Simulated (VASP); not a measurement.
# AcAg2Ge2 (I4/mmm) in VASP: further runs, part 2 of 2

VASP 6.6.1. The steps go on from the part before.

## 3. Single point, PBEsol

This run uses another cell than the first one, of 21.16 Å³/atom.

INCAR

```
PREC = Accurate ; ENCUT = 520
EDIFF = 1E-6 ; ISMEAR = 0
SIGMA = 0.05 ; LREAL = F
LASPH = T ; NELM = 100
ALGO = Normal ; ISIF = 2
LWAVE = F ; LCHARG = F
GGA = PS ; NBANDS = 38
```

KPOINTS

```
regular mesh
0
Gamma
  8 8 8
```

POSCAR

```
AcAg2Ge2
1.0
   -2.2152582000      2.2152582000      5.3900613395
    2.2152582000     -2.2152582000      5.3900613395
    2.2152582000      2.2152582000     -5.3900613395
Ac Ag Ge
1 2 2
Direct
    0.0000000000      0.0000000000      0.0000000000
    0.7500000000      0.2500000000      0.5000000000
    0.2500000000      0.7500000000      0.5000000000
    0.3839525272      0.3839525272      0.0000000000
    0.6160474728      0.6160474728      0.0000000000
```

Potentials or basis: VASP PAW PBE potentials, release 64 (Ac, Ag, Ge_d).

On the command line:

```bash
$ cat potpaw_PBE.64/Ac/POTCAR potpaw_PBE.64/Ag/POTCAR potpaw_PBE.64/Ge_d/POTCAR > POTCAR
$ mpirun -np 1 vasp_std > vasp.out
```

OUTCAR:

```text
PREC = Accurate
   ENCUT = 520
   EDIFF = 1E-6
   ISMEAR = 0
   LREAL = F
   LASPH = T
   NELM = 100
   ISIF = 2
   GGA = PS

 ion  position               nearest neighbor table
   1  0.000  0.000  0.000-   2 3.49   3 3.49   2 3.49   3 3.49   2 3.49   3 3.49   2 3.49   3 3.49

   2  0.750  0.250  0.500-   4 2.64   5 2.64   4 2.64   5 2.64   3 3.13   3 3.13   3 3.13   3 3.13
                             1 3.49   1 3.49   1 3.49   1 3.49
   3  0.250  0.750  0.500-   4 2.64   5 2.64   4 2.64   5 2.64   2 3.13   2 3.13   2 3.13   2 3.13
                             1 3.49   1 3.49   1 3.49   1 3.49
   4  0.384  0.384  0.000-   5 2.50   3 2.64   2 2.64   3 2.64   2 2.64
   5  0.616  0.616  0.000-   4 2.50   2 2.64   3 2.64   2 2.64   3 2.64

  LATTYP: Found a body centered tetragonal cell.
 ALAT       =     4.4305164000
 C/A-ratio  =     2.4331526409

  Lattice vectors:

 A1 = (  -2.2152582000,   2.2152582000,   5.3900613395)
 A2 = (   2.2152582000,  -2.2152582000,   5.3900613395)
 A3 = (   2.2152582000,   2.2152582000,  -5.3900613395)

Analysis of symmetry for initial positions (statically):
=====================================================================
 Subroutine PRICEL returns:
 Original cell was already a primitive cell.

 Routine SETGRP: Setting up the symmetry group for a
 body centered tetragonal supercell.

 Subroutine GETGRP returns: Found 16 space group operations
 (whereof 16 operations were pure point group operations)
 out of a pool of 16 trial point group operations.

The static configuration has the point symmetry D_4h.

Analysis of symmetry for dynamics (positions and initial velocities):
=====================================================================
 Subroutine PRICEL returns:
 Original cell was already a primitive cell.

[... 126 lines left out ...]
   EMIN   =  10.00;   EMAX   =-10.00  energy-range for DOS
[... 5 lines left out ...]
     AMIX     =   0.40;   BMIX     =  1.00
     AMIX_MAG =   1.60;   BMIX_MAG =  1.00
  volume/ion in A,a.u.               =      21.16       142.80
  Fermi-wavevector in a.u.,A,eV,Ry     =   1.362544  2.574835 25.259584  1.856527
  Thomas-Fermi vector in A             =   2.489025
   LORBIT       =      0    0 simple, 1 ext, 2 COOP (PROOUT), +10 PAW based schemes
   GGA     = PS    functional components
   LHFCALC =     F    Hartree Fock is set to
   AEXX    =    0.0000 exact exchange contribution
   IVDW    =     0    specifies the selected vdW correction
   LEPSILON=     F    determine dielectric tensor
   LRPA    =     F    only Hartree local field effects (RPA)
 non-spin polarized calculation
 Gauss-broadening in eV      SIGMA  =   0.05
  energy-cutoff  :      520.00
  volume of cell :      105.80
 maximum number of plane-waves:      2875
 NGX is ok and might be reduce to    48
   NGX = 23   NGY = 23   NGZ = 23

 number of electron      61.0000009 magnetization

 Free energy of the ion-electron system (eV)
  ---------------------------------------------------
  ext. energy  EPLUGINS =         0.00000000
  ---------------------------------------------------
  free energy    TOTEN  =       -23.46786177 eV

  energy without entropy =      -23.46481842  energy(sigma->0) =      -23.46634009

 E-fermi :   7.8094     XC(G=0): -11.4634

 val. band max:        7.7893617549   @ k =   0.5000   0.1250   0.0000
 cond. band min:       7.8264297128   @ k =  -0.2500   0.3750   0.1250
 fundamental gap:      0.0370679579
 Fermi energy:         7.8094068083

 k-point     1 :       0.0000    0.0000    0.0000
  band No.  band energies     occupation
      1     -27.2802      2.00000
      2     -16.6340      2.00000
      3     -16.5557      2.00000
      4     -16.5557      2.00000
      5     -16.4809      2.00000
      6     -16.4783      2.00000
[... 973 lines left out ...]
     37      12.2960      0.00000
     38      12.3053      0.00000

 [... further k-points ...]

------------------------ aborting loop because EDIFF is reached ----------------------------------------

  FORCE on cell =-STRESS in cart. coord.  units (eV):
  Direction    XX          YY          ZZ          XY          YZ          ZX
  --------------------------------------------------------------------------------------
  -------------------------------------------------------------------------------------
  Total        0.2148260      0.2148260      0.2077093      0.0000000      0.0000000     -0.0000000
  in kB        3.2530824      3.2530824      3.1453154      0.0000000      0.0000000     -0.0000000
  external PRESSURE =       3.2171600 kB  Pullay stress =       0.0000000 kB

 VOLUME and BASIS-vectors are now :
 -----------------------------------------------------------------------------
  energy-cutoff  :      520.00
  volume of cell :      105.80
      direct lattice vectors                 reciprocal lattice vectors
    -2.215258200  2.215258200  5.390061339     0.000000000  0.225707324  0.092763323
     2.215258200 -2.215258200  5.390061339     0.225707324  0.000000000  0.092763323
     2.215258200  2.215258200 -5.390061339     0.225707324  0.225707324  0.000000000

 POSITION                                       TOTAL-FORCE (eV/Angst)
 -----------------------------------------------------------------------------------
      0.00000      0.00000      0.00000        -0.000000     -0.000000      0.000000
      0.00000      2.21526      2.69503        -0.000000     -0.000000     -0.000000
      2.21526      0.00000      2.69503        -0.000000     -0.000000      0.000000
      0.00000      0.00000      4.13906         0.000000      0.000000      0.003668
      0.00000      0.00000      6.64107        -0.000000     -0.000000     -0.003668
 -----------------------------------------------------------------------------------
    total drift:                                0.000000     -0.000000      0.000000

  FREE ENERGIE OF THE ION-ELECTRON SYSTEM (eV)
  ---------------------------------------------------
  free  energy   TOTEN  =       -23.4678617714 eV

  energy  without entropy=      -23.4648184161  energy(sigma->0) =      -23.46634009
```

stdout:

```text
POSCAR found type information on POSCAR AcAgGe
 POSCAR found :  3 types and       5 ions
 scaLAPACK will be used
 -----------------------------------------------------------------------------
|                                                                             |
|                                                                             |
|     You enforced a specific xc type in the INCAR file but a different       |
|     I HOPE YOU KNOW WHAT YOU ARE DOING!                                     |
|                                                                             |
 -----------------------------------------------------------------------------

 LDA part: xc-table for (Slater+PW92), standard interpolation
 POSCAR, INCAR and KPOINTS ok, starting setup
 FFT: planning ... GRIDC
 FFT: planning ... GRID_SOFT
 FFT: planning ... GRID
 WAVECAR not read
 entering main loop
```

Run time: 3.5 min. Hardware: 1 thread of Intel Xeon 6975P-C (Granite Rapids), shared host; peak memory 0.5 GiB.

Results:

```yaml
Free_energy: -23.4679 eV
Pressure: 0.3 GPa
Largest_force: 0.004 eV/Å
Band_gap_on_the_k_mesh: zero (an odd number of electrons rules out a gap without spin polarisation)
```

Forces in eV/Å, atoms in the order of the input:
```
Ac   0.000  0.000  0.000
Ag   0.000  0.000  0.000
Ag   0.000  0.000  0.000
Ge   0.000  0.000  0.004
Ge   0.000  0.000 -0.004
```

Levels at points of the mesh, in eV from the Fermi level:
```
           k point  band 27  band 28  band 29  band 30  band 31  band 32  band 33  band 34  band 35  band 36
(0.00, 0.00, 0.00)    -3.86    -1.62    -1.62    -0.60     0.33     0.33     2.00     2.38     3.15     4.07
(0.50, 0.00, 0.00)    -3.84    -3.34    -1.42     0.08     0.48     1.11     1.95     2.48     2.95     4.18
(0.50, 0.50, 0.00)    -3.24    -2.63    -2.47    -1.92    -1.51     1.63     2.89     3.16     4.45     4.49
(0.50, 0.50, 0.50)    -1.47    -1.47    -0.52    -0.36     0.94     1.72     1.97     1.97     3.01     3.17
```

Caveat: the PAW data sets were made with another functional, which shifts forces and pressure a little; spin-orbit coupling is left out, which moves the levels of the heavy elements.

## 4. Relaxation of shape and atoms at fixed volume, PBEsol

This run uses another cell than the first one, of 21.16 Å³/atom.

INCAR

```
PREC = Accurate ; ENCUT = 600
EDIFF = 1E-6 ; ISMEAR = 0
SIGMA = 0.05 ; LREAL = F
LASPH = T ; NELM = 100
ALGO = Normal ; ISIF = 4
LWAVE = F ; LCHARG = F
GGA = PS ; IBRION = 2
NSW = 60 ; EDIFFG = -0.01
```

KPOINTS is that of step 3.

POSCAR

```
AcAg2Ge2
1.0
   -2.2232172342      2.2232172342      5.3515379851
    2.2232172342     -2.2232172342      5.3515379851
    2.2232172342      2.2232172342     -5.3515379851
Ac Ag Ge
1 2 2
Direct
    0.0000000000      0.0000000000      0.0000000000
    0.7500000000      0.2500000000      0.5000000000
    0.2500000000      0.7500000000      0.5000000000
    0.3834379004      0.3834379004      0.0000000000
    0.6165620996      0.6165620996      0.0000000000
```

On the command line:

```bash
$ cat potpaw_PBE.64/Ac/POTCAR potpaw_PBE.64/Ag/POTCAR potpaw_PBE.64/Ge_d/POTCAR > POTCAR
$ mpirun -np 1 vasp_std > vasp.out
```

Run time: 11 min. Hardware: 1 thread of Intel Xeon 6975P-C (Granite Rapids), shared host; peak memory 0.58 GiB.

The run converged. Its results:

* Free energy: -23.4681 eV
* Energy gained by relaxing: 0.2 meV/atom
* Ionic steps: 5
* Pressure after relaxing: 0.4 GPa
* Largest force after relaxing: 0.004 eV/Å
* Band gap on the k mesh: zero (an odd number of electrons rules out a gap without spin polarisation)

Forces in eV/Å, atoms in the order of the input:
```
Ac   0.000  0.000  0.000
Ag   0.000  0.000  0.000
Ag   0.000  0.000  0.000
Ge   0.000  0.000 -0.004
Ge   0.000  0.000  0.004
```

Step by step:
| step | energy change (eV) | largest force (eV/Å) | pressure (GPa) | volume (Å³) |
| --- | --- | --- | --- | --- |
| 1 | 0.0000 | 0.0001 | 0.33 | 105.80 |
| 2 | -0.0005 | 0.0221 | 0.35 | 105.80 |
| 3 | -0.0009 | 0.0567 | 0.36 | 105.80 |
| 4 | -0.0012 | 0.0226 | 0.37 | 105.80 |
| 5 | -0.0012 | 0.0042 | 0.36 | 105.80 |

Final structure:
```
Ac Ag Ge
1.0
    -2.21492    2.21492    5.39170
     2.21492   -2.21492    5.39170
     2.21492    2.21492   -5.39170
Ac Ag Ge
1 2 2
Direct
  0.00000 0.00000 0.00000
  0.75000 0.25000 0.50000
  0.25000 0.75000 0.50000
  0.38403 0.38403 0.00000
  0.61597 0.61597 0.00000
```

Levels at points of the mesh, in eV from the Fermi level:
| k point | band 29 | band 30 | band 31 | band 32 | band 33 | band 34 |
| --- | --- | --- | --- | --- | --- | --- |
| (0.00, 0.00, 0.00) | -1.62 | -0.60 | 0.33 | 0.33 | 2.01 | 2.38 |
| (0.50, 0.00, 0.00) | -1.42 | 0.08 | 0.48 | 1.11 | 1.95 | 2.48 |
| (0.50, 0.50, 0.00) | -2.47 | -1.92 | -1.51 | 1.63 | 2.89 | 3.16 |
| (0.50, 0.50, 0.50) | -0.53 | -0.36 | 0.93 | 1.73 | 1.97 | 1.97 |

Caveat: the PAW data sets were made with another functional, which shifts forces and pressure a little; spin-orbit coupling is left out, which moves the levels of the heavy elements.

## 5. The runs side by side

| task | cell | k mesh | cutoff (eV) | gap on the mesh (eV) | pressure (GPa) |
| --- | --- | --- | --- | --- | --- |
| single point | a = 7.000 Å, angles 140.7, 140.7, 56.7°, 5 atoms, atomic positions A | 6 × 6 × 6 | 520 | none | -11.3 |
| single point | a = 6.234 Å, angles 138.4, 138.4, 60.3°, 5 atoms, atomic positions B | 8 × 8 × 8 | 520 | none | 0.3 |
| relaxation of shape and atoms at fixed volume | relaxed from a = 6.207 Å, angles 138.0, 138.0, 60.9°, 5 atoms, atomic positions C | 8 × 8 × 8 | 600 | none | 0.4 |

Alike in all rows: level PBEsol; potentials or basis VASP PAW PBE potentials, release 64 (Ac, Ag, Ge_d); no spin polarisation; smearing gaussian 0.05 eV.

Caveats: the PAW data sets were made with another functional, which shifts forces and pressure a little; spin-orbit coupling is left out, which moves the levels of the heavy elements; the cell stands under tension (at least some runs).

Total energies depend on the potentials used, so only differences within one code and one set of settings carry meaning.

The gap in the log of VASP goes by the Fermi energy; the results here count the filled bands.